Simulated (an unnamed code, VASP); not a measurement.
**SrGe2Mo2 in VASP and in the unnamed code**

File INCAR:

```
SYSTEM = SrGe2Mo2
PREC = Accurate ; ENCUT = 600
EDIFF = 1E-6 ; ISMEAR = 0
SIGMA = 0.1 ; LREAL = .FALSE.
LASPH = .TRUE. ; NELM = 80
ALGO = Normal ; ISIF = 3
LWAVE = .FALSE. ; LCHARG = .FALSE.
GGA = PE ; IBRION = 2
NSW = 90 ; EDIFFG = -0.04
```

KPOINTS

```
Automatic mesh
0
G
  4 4 4
  0 0 0
```

Contents of POSCAR:

```
SrGe2Mo2
1.0
    4.6557132200      0.0000000000      0.0000000000
    0.0000000000      4.6557132200      0.0000000000
    0.0000000000      0.0000000000      4.9023677200
Sr Ge Mo
1 2 2
Direct
    0.5000000000      0.5000000000      0.0000000000
    0.5000000000      0.5000000000      0.5000000000
    0.0000000000      0.0000000000      0.5000000000
    0.0000000000      0.5000000000      0.5000000000
    0.5000000000      0.0000000000      0.5000000000
```

Input for the unnamed code:

```yaml
crystal:
  lattice:
    - [4.65571322, 0.0, 0.0]
    - [0.0, 4.65571322, 0.0]
    - [0.0, 0.0, 4.90236772]
  atoms:
    - { symbol: Sr, position: [0.5, 0.5, 0.0] }
    - { symbol: Ge, position: [0.5, 0.5, 0.5] }
    - { symbol: Ge, position: [0.0, 0.0, 0.5] }
    - { symbol: Mo, position: [0.0, 0.5, 0.5] }
    - { symbol: Mo, position: [0.5, 0.0, 0.5] }
basis:
  ecutwfc: 420
kpoints:
  mp_grid: { grid: [4, 4, 4] }
hamiltonian:
  xc: pbe
scf:
  occupations: { method: gaussian, width: 0.1 }
  lower_state_search: "off"
output:
  forces: true
  stress: true
  eigenvalues: true
relax:
  adjacent_minimum: "off"
  f_tol: 0.04
  max_steps: 70
  cell: { stress_tol: 0.4 }
```

Alike in both runs: task relaxation of cell and atoms; functional PBE; k mesh 4 × 4 × 4; occupations gaussian, width 0.1 eV; no spin polarisation.

|  | VASP | unnamed code |
| --- | --- | --- |
| version | VASP 6.6.1 | unnamed code |
| potentials or method | VASP PAW PBE potentials, release 64 (Sr_sv, Ge_d, Mo_sv) | scalar-relativistic, plane waves, PAW |
| plane-wave cutoff (eV) | 600 | 420 |
| valence electrons in the cell | 66 | 66 |

```tsv
	VASP	unnamed code	unnamed code less VASP
gap on the k mesh at the Fermi level, each at its own relaxed structure (eV)	none	none	-
relaxed volume (Å³/atom)	29.39	29.39	0.000
relaxed length of the cell vector where the two differ most in proportion (Å)	6.071	6.074	+0.0026
```

A gap of «none» marks a metal or a gap that the smearing closes.

Noted on VASP's run: the volume moved by over 15 %.

Time and hardware:

- unnamed code: 30 s of wall time on 1 thread of an Intel Xeon 6975P-C (Granite Rapids), started by `dft run input.yaml --threads 1 --pin off --max-ram 2560MiB --backend cpu --events-out ev --progress --plain --runs-dir out`.

Each time is that of a single run on a shared host, so it is rough. The unnamed code's time covers its whole relaxation, of 10 steps. The unnamed code was a development build.
